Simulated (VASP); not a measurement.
A run of VASP 6.6.1 is set up as follows.

Contents of INCAR:

```
SYSTEM = Na3Cd
PREC = Accurate ; ENCUT = 500
EDIFF = 1E-6 ; ISMEAR = -1
SIGMA = 0.1 ; LREAL = .FALSE.
LASPH = .TRUE. ; NELM = 120
ALGO = Normal ; ISIF = 2
LWAVE = .FALSE. ; LCHARG = .FALSE.
GGA = CA ; NBANDS = 24
GGA_COMPAT = .FALSE.
```

KPOINTS

```
Automatic mesh
0
G
  5 5 5
  0 0 0
```

Contents of POSCAR:

```
Na3Cd
1.0
    0.0000000000      3.7971128172      3.7971128172
    3.7971128172      0.0000000000      3.7971128172
    3.7971128172      3.7971128172      0.0000000000
Na Cd
3 1
Direct
    0.2500000000      0.2500000000      0.2500000000
    0.7500000000      0.7500000000      0.7500000000
    0.5000000000      0.5000000000      0.5000000000
    0.0000000000      0.0000000000      0.0000000000
```

Potentials or basis: VASP PAW LDA potentials, release 64 (Na_pv, Cd).

Command:

```bash
$ cat potpaw_LDA.64/Na_pv/POTCAR potpaw_LDA.64/Cd/POTCAR > POTCAR
$ mpirun -np 1 vasp_std > vasp.out
```

Task: Predict the pressure.

Result: -0.6 GPa.

Task: Estimate the band gap on the k mesh.

Result: Zero (an odd number of electrons rules out a gap without spin polarisation).

The LDA single point behind this (4 atoms in its input) took 27 s of wall time on one MPI rank of Intel Xeon 8481C. The host was shared with other jobs.
